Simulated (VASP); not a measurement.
Runs of VASP 6.6.1 on Sc. The structure is that of space group P6_3/mmc (No. 194), or close to it. The cells are those of the table. 

```csv
task,level,potentials or basis,spin,U,cell,k mesh,cutoff (eV),smearing,dipole correction,tolerance level,purpose,passes,gap on the mesh (eV),pressure (GPa)
single point,LDA,"VASP PAW LDA potentials, release 64 (Sc_sv)",collinear,-,"a = 3.309, b = 3.309, c = 5.273 Å, angles 90.0, 90.0, 120.0°, 2 atoms",9 × 9 × 5,520,tetrahedron,no,-,-,-,none,-5.3
single point,PBEsol+D3(BJ)+U,"VASP PAW PBE potentials, release 64 (Sc_sv)",off,Sc d U = 8.0 eV,"a = 3.309, b = 3.309, c = 5.273 Å, angles 90.0, 90.0, 120.0°, 2 atoms",9 × 9 × 5,520,tetrahedron,no,-,-,-,none,8.2
relaxation of cell and atoms,revPBE,"VASP PAW PBE potentials, release 64 (Sc_sv)",off,-,"relaxed from a = 3.342, b = 3.342, c = 5.326 Å, angles 90.0, 90.0, 120.0°, 2 atoms",13 × 13 × 7,650,methfessel-paxton 0.05 eV,-,standard,cell,3,none,0.0
single point,LDA,"VASP PAW LDA potentials, release 64 (Sc_sv)",off,-,"a = 3.260, b = 3.328, c = 5.321 Å, angles 90.2, 89.4, 120.0°, 2 atoms",7 × 7 × 4,520,fermi-dirac 0.05 eV,no,-,-,-,none,-5.3
single point,LDA,"VASP PAW LDA potentials, release 64 (Sc_sv)",off,-,"a = 3.467, b = 3.467, c = 5.525 Å, angles 90.0, 90.0, 120.0°, 2 atoms",9 × 9 × 5,520,fermi-dirac 0.1 eV,no,-,-,-,none,(a)
```

**Question.** Estimate the missing entries.

**Answer.** (a) -9.7.

Caveats: the cell stands under tension (at least some runs); tetrahedron occupations give inexact forces and stress in metals (at least some runs); the PAW data sets were made with another functional, which shifts forces and pressure a little (at least some runs); three body term missing (at least some runs); the cell stands under pressure (at least some runs); U without spin polarisation on a metal has little footing (at least some runs); the U is typed as a test and isn't derived for this compound (at least some runs).

A gap of «none» marks levels without a gap at the run's occupations.

Wall times with 2 atoms in the input: PBEsol+D3(BJ)+U single point, 28 s on one MPI rank of Intel Xeon Platinum 8559C (Emerald Rapids); LDA single point (3 runs), 21 to 54 s each on one MPI rank of Intel Xeon Platinum 8559C (Emerald Rapids); revPBE cell relaxation, 9.9 min on one MPI rank of Intel Xeon Platinum 8488C (Sapphire Rapids). Launch command: `mpirun -np 1 vasp_std > vasp.out`. This isn't a like-for-like benchmark. The hosts were shared with other jobs, which can slow a run.
